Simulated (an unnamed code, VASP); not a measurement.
## Li2Se: VASP beside the unnamed code

```
Li Se
1.0
     0.00000    2.99346    2.99346
     2.99346    0.00000    2.99346
     2.99346    2.99346    0.00000
Li Se
2 1
Direct
  0.25000 0.25000 0.25000
  0.75000 0.75000 0.75000
  0.00000 0.00000 0.00000
```

Alike in both runs: task single point; functional PBE-based screened hybrid with a share of 0.15 of exact exchange and HFSCREEN = 0.1; k mesh 4 × 4 × 4; no spin polarisation.

|  | VASP | unnamed code |
| --- | --- | --- |
| version | VASP 6.6.1 | unnamed code |
| potentials or method | VASP PAW PBE potentials, release 64 (Li_sv, Se) | plane waves |
| plane-wave cutoff (eV) | 650 | 420 |
| occupations | gaussian, width 0.01 eV | fixed |
| valence electrons in the cell | 12 | 22 |

The unnamed code gave:

* gap on the k mesh at the Fermi level (eV): 3.66
* pressure (GPa): 0.0

Q: Estimate VASP's values.

A: gap on the k mesh at the Fermi level (eV): 3.67; pressure (GPa): -0.2.

VASP's potentials were made for PBE, not for PBE-based screened hybrid. VASP's potentials hold 12 valence electrons a cell and the unnamed code's 22, so a difference there can come from the potentials and not from the codes. The unnamed code's warnings: stress exchange threshold loose, stress scf threshold loose.

The k mesh is coarse, so the values compare programs but aren't converged.

Time and hardware:

- unnamed code: 4 s of wall time on 4 threads of an Arm Neoverse V2, started by `dft run input.yaml --threads 4 --pin off --max-ram 3686MiB --backend cpu --events-out ev --progress --plain --runs-dir out`.

Each run was timed once on a host shared with other jobs, which can slow it. A time includes anything else that the run computed. The unnamed code was a development build. These times show the scale of the cost.
